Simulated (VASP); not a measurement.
# Si2W (P4/mmm) in VASP: further runs

Runs on Si2W. Level: PBE. Tasks: single point, relaxation of cell and atoms.

Program: VASP 6.6.1. These are calculated values, not measurements. Logs are shortened: lines on timing, memory, paths and dates and some standing lists are left out, and cuts for length are marked.

## Step 1: The cell of the first run

The structure is tetragonal, space group P4/mmm (No. 123). Conventional cell: a = 4.051 Å, b = 4.051 Å, c = 2.669 Å, α = 90.00°, β = 90.00°, γ = 90.00°. Si (site symmetry mmm) has 4 W at 2.43 Å and 6 Si at 2.67 to 2.86 Å within 3.2 Å. W (site symmetry 4/mmm) has 8 Si at 2.43 Å and 2 W at 2.67 Å within 3.2 Å.

The cell was built from a structure type or drawn by symmetry, and may not be a known phase.

## Step 2: Single point, PBE

Contents of INCAR:

```
SYSTEM = Si2W
ALGO = Normal
EDIFF = 1E-6
ENCUT = 500
GGA = PE
GGA_COMPAT = .FALSE.
ISIF = 2
ISMEAR = 0
LASPH = .TRUE.
LCHARG = .TRUE.
LELF = .TRUE.
LREAL = .FALSE.
LVHAR = .TRUE.
LWAVE = .FALSE.
NBANDS = 18
NELM = 120
PREC = Accurate
SIGMA = 0.1
```

Contents of KPOINTS:

```
k-points
0
G
  4 4 6
  0 0 0
```

Contents of POSCAR:

```
Si2W
1.0
    4.0514928500      0.0000000000      0.0000000000
    0.0000000000      4.0514928500      0.0000000000
    0.0000000000      0.0000000000      2.6689463500
Si W
2 1
Direct
    0.0000000000      0.5000000000      0.5000000000
    0.5000000000      0.0000000000      0.5000000000
    0.0000000000      0.0000000000      0.0000000000
```

Potentials or basis: VASP PAW PBE potentials, release 64 (Si, W_sv).

The run is started by

```console
> cat potpaw_PBE.64/Si/POTCAR potpaw_PBE.64/W_sv/POTCAR > POTCAR
> mpirun -np 1 vasp_std > vasp.out
```

OUTCAR:

```text
SYSTEM = Si2W
   EDIFF = 1E-6
   ENCUT = 500
   GGA = PE
   ISIF = 2
   ISMEAR = 0
   LASPH = .TRUE.
   LREAL = .FALSE.
   NELM = 120
   PREC = Accurate

 ion  position               nearest neighbor table
   1  0.000  0.500  0.500-   3 2.43   3 2.43   3 2.43   3 2.43   2 2.86   2 2.86   2 2.86   2 2.86

   2  0.500  0.000  0.500-   3 2.43   3 2.43   3 2.43   3 2.43   1 2.86   1 2.86   1 2.86   1 2.86

   3  0.000  0.000  0.000-   1 2.43   2 2.43   1 2.43   2 2.43   1 2.43   1 2.43   2 2.43   2 2.43

  LATTYP: Found a simple tetragonal cell.
 ALAT       =     4.0514928500
 C/A-ratio  =     0.6587562779

  Lattice vectors:

 A1 = (   4.0514928500,   0.0000000000,   0.0000000000)
 A2 = (   0.0000000000,   4.0514928500,   0.0000000000)
 A3 = (   0.0000000000,   0.0000000000,   2.6689463500)

Analysis of symmetry for initial positions (statically):
=====================================================================
 Subroutine PRICEL returns:
 Original cell was already a primitive cell.

 Routine SETGRP: Setting up the symmetry group for a
 simple tetragonal supercell.

 Subroutine GETGRP returns: Found 16 space group operations
 (whereof 16 operations were pure point group operations)
 out of a pool of 16 trial point group operations.

The static configuration has the point symmetry D_4h.

Analysis of symmetry for dynamics (positions and initial velocities):
=====================================================================
 Subroutine PRICEL returns:
 Original cell was already a primitive cell.

 Routine SETGRP: Setting up the symmetry group for a
 simple tetragonal supercell.

 Subroutine GETGRP returns: Found 16 space group operations
 (whereof 16 operations were pure point group operations)
 out of a pool of 16 trial point group operations.

The dynamic configuration has the point symmetry D_4h.

 Subroutine INISYM returns: Found 16 space group operations
 (whereof 16 operations are pure point group operations),
 and found     1 'primitive' translations

----------------------------------------------------------------------------------------

                                     Primitive cell

  volume of cell :      43.8097

  direct lattice vectors                    reciprocal lattice vectors
     4.051492850  0.000000000  0.000000000     0.246822600  0.000000000  0.000000000
     0.000000000  4.051492850  0.000000000     0.000000000  0.246822600  0.000000000
     0.000000000  0.000000000  2.668946350     0.000000000  0.000000000  0.374679693

  length of vectors
     4.051492850  4.051492850  2.668946350     0.246822600  0.246822600  0.374679693

  position of ions in fractional coordinates (direct lattice)
     0.000000000  0.500000000  0.500000000
     0.500000000  0.000000000  0.500000000
     0.000000000  0.000000000  0.000000000

  ion indices of the primitive-cell ions
   primitive index   ion index
                 1           1
                 2           2
                 3           3

----------------------------------------------------------------------------------------

 KPOINTS: k-points

Automatic generation of k-mesh.
 Grid dimensions read from file:
 generate k-points for:    4    4    6

 Generating k-lattice:

  Cartesian coordinates                     Fractional coordinates (reciprocal lattice)
     0.061705650  0.000000000  0.000000000     0.250000000  0.000000000  0.000000000
     0.000000000  0.061705650  0.000000000     0.000000000  0.250000000  0.000000000
     0.000000000  0.000000000  0.062446616     0.000000000  0.000000000  0.166666667

  Length of vectors
     0.061705650  0.061705650  0.062446616

  Shift w.r.t. Gamma in fractional coordinates (k-lattice)
     0.000000000  0.000000000  0.000000000

 Subroutine IBZKPT returns following result:
 ===========================================

 Found     24 irreducible k-points:

 Following reciprocal coordinates:
            Coordinates               Weight
  0.000000  0.000000  0.000000      1.000000
  0.250000  0.000000  0.000000      4.000000
  0.500000  0.000000  0.000000      2.000000
  0.250000  0.250000  0.000000      4.000000
  0.500000  0.250000  0.000000      4.000000
  0.500000  0.500000  0.000000      1.000000
[... 16 lines left out ...]
  0.500000  0.250000  0.500000      4.000000
  0.500000  0.500000  0.500000      1.000000
   k-points           NKPTS =     24   k-points in BZ     NKDIM =     24   number of bands    NBANDS=     18
   number of dos      NEDOS =    301   number of ions     NIONS =      3
   total plane-waves  NPLWV =  18000
   dimension x,y,z NGX =    30 NGY =   30 NGZ =   20
   dimension x,y,z NGXF=    60 NGYF=   60 NGZF=   40
   ions per type =               2   1
   NGX,Y,Z   is equivalent  to a cutoff of  12.31, 12.31, 12.46 a.u.
   NGXF,Y,Z  is equivalent  to a cutoff of  24.62, 24.62, 24.92 a.u.
 SYSTEM =  Si2W
   PREC   = accura    normal or accurate (medium, high low for compatibility)
   ISTART =      0    job   : 0-new  1-cont  2-samecut
   ICHARG =      2    charge: 1-file 2-atom 10-const
   ISPIN  =      1    spin polarized calculation?
   LNONCOLLINEAR =      F non collinear calculations
   LSORBIT =      F    spin-orbit coupling
   LASPH  =      T    aspherical Exc in radial PAW
   ENCUT  =  500.0 eV  36.75 Ry    6.06 a.u.   7.39  7.39  4.87*2*pi/ulx,y,z
   NELM   =    120;   NELMIN=  2; NELMDL= -5     # of ELM steps
   EDIFF  = 0.1E-05   stopping-criterion for ELM
   LREAL  =      F    real-space projection
[... 7 lines left out ...]
   TEBEG  =    0.0;   TEEND  =   0.0 temperature during run
   PSTRESS=    0.0 pullay stress
   NELECT =      22.0000    total number of electrons
   NUPDOWN=      -1.0000    fix difference up-down
   EMIN   =  10.00;   EMAX   =-10.00  energy-range for DOS
   EFERMI =   0.00;   METHOD = LEGACY
   ISMEAR =     0;   SIGMA  =   0.10  broadening in eV -4-tet -1-fermi 0-gaus
   EFERMI_NEDOS =   21; number of points for ismear=-14 and -15
   IALGO  =     38    algorithm
   IMIX   =      4    mixing-type and parameters
     AMIX     =   0.40;   BMIX     =  1.00
     AMIX_MAG =   1.60;   BMIX_MAG =  1.00
  volume/ion in A,a.u.               =      14.60        98.55
  Fermi-wavevector in a.u.,A,eV,Ry     =   1.301245  2.458996 23.037907  1.693238
  Thomas-Fermi vector in A             =   2.432391
   LORBIT       =      0    0 simple, 1 ext, 2 COOP (PROOUT), +10 PAW based schemes
   GGA     = PE    functional components
   LHFCALC =     F    Hartree Fock is set to
   AEXX    =    0.0000 exact exchange contribution
   IVDW    =     0    specifies the selected vdW correction
   LEPSILON=     F    determine dielectric tensor
   LRPA    =     F    only Hartree local field effects (RPA)
 non-spin polarized calculation
 Gauss-broadening in eV      SIGMA  =   0.10
  energy-cutoff  :      500.00
  volume of cell :       43.81
 maximum number of plane-waves:      1130
 NGX is ok and might be reduce to    30
   NGX = 15   NGY = 15   NGZ =  9

 number of electron      21.9999999 magnetization

 Free energy of the ion-electron system (eV)
  ---------------------------------------------------
  ext. energy  EPLUGINS =         0.00000000
  ---------------------------------------------------
  free energy    TOTEN  =       -22.00207347 eV

  energy without entropy =      -21.99249106  energy(sigma->0) =      -21.99728227

 E-fermi :  11.2129     XC(G=0): -11.8645

 val. band max:       11.1707169828   @ k =   0.5000   0.5000   0.0000
 cond. band min:      11.2376948042   @ k =   0.5000   0.0000   0.3333
 fundamental gap:      0.0669778214
 Fermi energy:        11.2128639389

 k-point     1 :       0.0000    0.0000    0.0000
  band No.  band energies     occupation
      1     -62.8308      2.00000
      2     -27.3255      2.00000
      3     -27.3255      2.00000
      4     -26.7642      2.00000
      5      -2.7313      2.00000
      6       1.7950      2.00000
[... 10 lines left out ...]
     17      16.4179      0.00000
     18      19.6789      0.00000

 k-point     2 :       0.2500    0.0000    0.0000
  band No.  band energies     occupation
      1     -62.8306      2.00000
      2     -27.3411      2.00000
      3     -27.3248      2.00000
      4     -26.7642      2.00000
      5      -2.1405      2.00000
      6       1.4785      2.00000
[... 10 lines left out ...]
     17      17.2094      0.00000
     18      19.7138      0.00000

 k-point     3 :       0.5000    0.0000    0.0000
  band No.  band energies     occupation
      1     -62.8304      2.00000
      2     -27.3566      2.00000
      3     -27.3240      2.00000
      4     -26.7642      2.00000
      5      -1.1470      2.00000
      6       0.5466      2.00000
[... 10 lines left out ...]
     17      17.7823      0.00000
     18      21.0173      0.00000

 k-point     4 :       0.2500    0.2500    0.0000
  band No.  band energies     occupation
      1     -62.8304      2.00000
      2     -27.3404      2.00000
      3     -27.3402      2.00000
      4     -26.7642      2.00000
      5      -1.5119      2.00000
      6       1.5648      2.00000
[... 10 lines left out ...]
     17      18.3515      0.00000
     18      18.9730      0.00000

 k-point     5 :       0.5000    0.2500    0.0000
  band No.  band energies     occupation
      1     -62.8302      2.00000
      2     -27.3557      2.00000
      3     -27.3395      2.00000
      4     -26.7641      2.00000
      5      -0.3786      2.00000
      6       0.8779      2.00000
[... 10 lines left out ...]
     17      19.3205      0.00000
     18      19.9421      0.00000

 k-point     6 :       0.5000    0.5000    0.0000
  band No.  band energies     occupation
      1     -62.8300      2.00000
      2     -27.3548      2.00000
      3     -27.3548      2.00000
      4     -26.7641      2.00000
      5       1.4298      2.00000
      6       1.4298      2.00000
[... 10 lines left out ...]
     17      20.6829      0.00000
     18      20.6829      0.00000

 k-point     7 :       0.0000    0.0000    0.1667
  band No.  band energies     occupation
      1     -62.8085      2.00000
      2     -27.2857      2.00000
      3     -27.2857      2.00000
      4     -27.0952      2.00000
      5      -2.0237      2.00000
      6       2.3088      2.00000
[... 10 lines left out ...]
     17      15.5740      0.00000
     18      18.0847      0.00000

 k-point     8 :       0.2500    0.0000    0.1667
  band No.  band energies     occupation
      1     -62.8083      2.00000
      2     -27.2997      2.00000
      3     -27.2850      2.00000
      4     -27.0943      2.00000
      5      -1.4509      2.00000
      6       1.8846      2.00000
[... 10 lines left out ...]
     17      17.1151      0.00000
     18      19.0814      0.00000
[... 229 lines left out ...]
     17      17.0245      0.00000
     18      17.3341      0.00000

 k-point    20 :       0.2500    0.0000    0.5000
  band No.  band energies     occupation
      1     -62.7411      2.00000
      2     -28.0080      2.00000
      3     -27.1732      2.00000
      4     -27.1637      2.00000
      5       2.0086      2.00000
      6       3.5344      2.00000
[... 10 lines left out ...]
     17      16.8735      0.00000
     18      17.6921      0.00000

 k-point    21 :       0.5000    0.0000    0.5000
  band No.  band energies     occupation
      1     -62.7411      2.00000
      2     -28.0053      2.00000
      3     -27.1820      2.00000
      4     -27.1630      2.00000
      5       1.6611      2.00000
      6       4.0884      2.00000
[... 10 lines left out ...]
     17      17.3027      0.00000
     18      17.7507      0.00000

 k-point    22 :       0.2500    0.2500    0.5000
  band No.  band energies     occupation
      1     -62.7411      2.00000
      2     -28.0053      2.00000
      3     -27.1725      2.00000
      4     -27.1725      2.00000
      5       2.0537      2.00000
      6       2.9649      2.00000
[... 10 lines left out ...]
     17      17.2460      0.00000
     18      18.8380      0.00000

 k-point    23 :       0.5000    0.2500    0.5000
  band No.  band energies     occupation
      1     -62.7410      2.00000
      2     -28.0026      2.00000
      3     -27.1813      2.00000
      4     -27.1718      2.00000
      5       1.8816      2.00000
      6       2.7598      2.00000
[... 10 lines left out ...]
     17      17.1566      0.00000
     18      18.5306      0.00000

 k-point    24 :       0.5000    0.5000    0.5000
  band No.  band energies     occupation
      1     -62.7409      2.00000
      2     -27.9999      2.00000
      3     -27.1806      2.00000
      4     -27.1806      2.00000
      5       2.1429      2.00000
      6       2.1429      2.00000
[... 10 lines left out ...]
     17      17.3134      0.00000
     18      18.8900      0.00000

------------------------ aborting loop because EDIFF is reached ----------------------------------------

  FORCE on cell =-STRESS in cart. coord.  units (eV):
  Direction    XX          YY          ZZ          XY          YZ          ZX
  --------------------------------------------------------------------------------------
  -------------------------------------------------------------------------------------
  Total        8.7316380      8.7316380     11.1596462      0.0000000     -0.0000000      0.0000000
  in kB      319.3274884    319.3274884    408.1229453      0.0000000     -0.0000000      0.0000000
  external PRESSURE =     348.9259741 kB  Pullay stress =       0.0000000 kB

 VOLUME and BASIS-vectors are now :
 -----------------------------------------------------------------------------
  energy-cutoff  :      500.00
  volume of cell :       43.81
      direct lattice vectors                 reciprocal lattice vectors
     4.051492850  0.000000000  0.000000000     0.246822600  0.000000000  0.000000000
     0.000000000  4.051492850  0.000000000     0.000000000  0.246822600  0.000000000
     0.000000000  0.000000000  2.668946350     0.000000000  0.000000000  0.374679693

 POSITION                                       TOTAL-FORCE (eV/Angst)
 -----------------------------------------------------------------------------------
      0.00000      2.02575      1.33447         0.000000      0.000000      0.000000
      2.02575      0.00000      1.33447         0.000000      0.000000      0.000000
      0.00000      0.00000      0.00000         0.000000      0.000000      0.000000
 -----------------------------------------------------------------------------------
    total drift:                                0.000000      0.000000      0.000000

  FREE ENERGIE OF THE ION-ELECTRON SYSTEM (eV)
  ---------------------------------------------------
  free  energy   TOTEN  =       -22.0020734736 eV

  energy  without entropy=      -21.9924910629  energy(sigma->0) =      -21.99728227
```

It took 15 s on 1 thread of Intel Xeon Platinum 8488C (Sapphire Rapids), shared host; peak memory 0.15 GiB.

Results:

```yaml
Free_energy: -22.0021 eV
Pressure: 34.9 GPa
Band_gap_on_the_k_mesh: zero (bands 11 and 12 overlap by 2.53 eV)
```

Levels at points of the mesh, in eV from the Fermi level:
| k point | band 9 | band 10 | band 11 | band 12 | band 13 | band 14 |
| --- | --- | --- | --- | --- | --- | --- |
| (0.00, 0.00, 0.00) | -4.28 | -2.64 | 0.65 | 0.65 | 2.03 | 2.76 |
| (0.50, 0.00, 0.00) | -3.23 | -2.40 | -1.56 | -0.14 | 0.71 | 4.29 |
| (0.50, 0.50, 0.00) | -3.49 | -2.87 | -0.04 | -0.04 | 2.37 | 5.41 |
| (0.00, 0.00, 0.50) | -6.13 | -2.40 | -0.34 | 3.34 | 3.34 | 3.47 |
| (0.50, 0.00, 0.50) | -4.89 | -1.70 | -1.43 | 0.45 | 0.50 | 1.70 |
| (0.50, 0.50, 0.50) | -3.59 | -3.43 | -3.04 | -1.85 | -1.53 | 3.07 |

Caveat: the k points lie up to 0.39 Å⁻¹ apart, too coarse for converged energies and pressures of a metal; spin-orbit coupling is left out, which moves the levels of the heavy elements.

[end of part 1 of 3]
